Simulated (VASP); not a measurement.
Si30Sn (a cell with a defect), 31 atoms in the cell. The cell holds a defect, 31 atoms: a = 9.474 Å, b = 9.474 Å, c = 9.474 Å, α = 109.47°, β = 109.47°, γ = 109.47°. 

```yaml
Program: VASP 6.6.1
Task: single point
Functional: PBE
Potentials_or_basis: VASP PAW PBE potentials, release 64 (Si, Sn_d)
Cutoff: 400 eV
k_mesh: 1 × 1 × 1, shifted
Occupations: fermi-dirac, width 0.01 eV
Spin: no spin polarisation
Dipole_correction: no
Further_INCAR_settings: LREAL = Auto; ALGO = Normal; EDIFF = 1e-06; NBANDS = 88
```

Potentials or basis: VASP PAW PBE potentials, release 64 (Si, Sn_d).

Launch:

```bash
$ cat potpaw_PBE.64/Si/POTCAR potpaw_PBE.64/Sn_d/POTCAR > POTCAR
$ mpirun -np 1 vasp_std > vasp.out
```

Hardware: 1 thread of Intel Xeon 8259CL, with other jobs on the host.

Question: How long does it take, and how much memory?

Answer: Wall time 3.6 min on 1 thread of Intel Xeon 8259CL, with other jobs on the host, peak memory 0.53 GiB. Counts: scf iterations 15, k points 1.
